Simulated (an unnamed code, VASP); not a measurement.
# Two plane-wave programs on HfSi11N16

INCAR

```
SYSTEM = HfSi11N16
  ALGO = Normal
  EDIFF = 1E-6
  ENCUT = 520
  GGA = PE
  GGA_COMPAT = .False.
  ISIF = 2
  ISMEAR = -1
  LASPH = .True.
  LCHARG = .False.
  LREAL = .False.
  LWAVE = .False.
  NBANDS = 87
  NELM = 120
  PREC = Accurate
  SIGMA = 0.01
```

The input KPOINTS:

```
k-points
0
Gamma
  1 1 1
  0 0 0
```

Contents of POSCAR:

```
HfSi11N16
1.0
    7.6633883346      0.0000000000      0.0000000000
   -3.8316941673      6.6366889768      0.0000000000
    0.0000000000      0.0000000000      5.8522779955
Si N Hf
11 16 1
Direct
    0.2305481268      0.8223375264      0.3717418572
    0.3977677367      0.2291702992      0.1256365125
    0.8216533202      0.5882622535      0.1260029369
    0.1664376458      0.4109415858      0.3664053282
    0.5906599031      0.7613500078      0.3735069924
    0.7586318797      0.1679153557      0.1258087683
    0.2309710105      0.8226258650      0.8784422350
    0.8380552089      0.5984856342      0.6263753521
    0.1669503357      0.4114578021      0.8829481036
    0.5908330120      0.7613371702      0.8759747831
    0.7818821341      0.1694149645      0.6258987028
    0.3328597112      0.6670588647      0.3696973520
    0.6562951370      0.3269078092      0.1278621237
    0.9697277580      0.6736374502      0.3706842655
    0.3030262517      0.9701999180      0.1252597650
    0.6674262838      0.6946476055      0.1248121080
    0.3142082337      0.3060900907      0.3457179755
    0.0148086352      0.3420205382      0.1245784109
    0.7042988893      0.0238347556      0.3762958443
    0.3333398453      0.6673962959      0.8775751115
    0.7071476444      0.3429671353      0.6299443714
    0.9703367081      0.6743816829      0.8817921185
    0.2898704784      0.9492898638      0.6251278332
    0.6581579296      0.6799034953      0.6247566345
    0.3153571857      0.3075186781      0.9055627936
    0.0413389638      0.3253350516      0.6248497609
    0.7039402936      0.0237189287      0.8747236362
    0.4133851466      0.2475946061      0.6255643712
```

Input for the unnamed code:

```yaml
crystal:
  checkpoint: "../q0.relax.run"
  host: checkpoint
basis:
  ecutwfc: 420
  xc_grid: 2
hamiltonian:
  xc: pbe
  pseudopotentials: { kind: paw, paw: { folder: soft_1 } }
kpoints:
  mp_grid: { grid: [1, 1, 1] }
scf:
  occupations: { method: fermi_dirac, width: 0.01 }
  max_iter: 80
output:
  forces: true
  eigenvalues: true
  charged_corrections:
    epsilon: [4.26, 4.26, 4.34]
    static_epsilon: [8.25, 8.25, 8.2]
    defect_position: [0.406111, 0.231099, 0.625]
checkpoint:
  read: "../q0.relax.run"
  write: "../q0.s2.run"
  compress: false
  write_wavefunctions: false
  write_every: 100000
```

Alike in both runs: task single point; functional PBE; k mesh 1 × 1 × 1; occupations fermi-dirac, width 0.01 eV; no spin polarisation.

|  | VASP | unnamed code |
| --- | --- | --- |
| version | VASP 6.6.1 | unnamed code |
| potentials or method | VASP PAW PBE potentials, release 64 (Si, N, Hf_pv) | plane-wave PAW DFT |
| plane-wave cutoff (eV) | 520 | 420 |
| valence electrons in the cell | 134 | 150 |

```tsv
	VASP	unnamed code	unnamed code less VASP
rms of the force components (eV/Å)	0.302	0.304	+0.0012
```

VASP's potentials hold 134 valence electrons a cell and the unnamed code's 150, so a difference there can come from the potentials and not from the codes.

The k mesh is coarse, so the values compare programs but aren't converged. Neither program's run includes spin-orbit coupling.

Cost of the runs:

- unnamed code: 0.88 s of wall time on 8 threads of an Arm Neoverse V2, started by `dft run input.yaml --threads 8 --pin off --max-ram 19783MiB --backend cpu --events-out ev --progress --plain --runs-dir out`.

Each time is that of a single run on a host shared with other jobs, which can slow it. A run may also have computed things that aren't shown. The unnamed code was a development build.
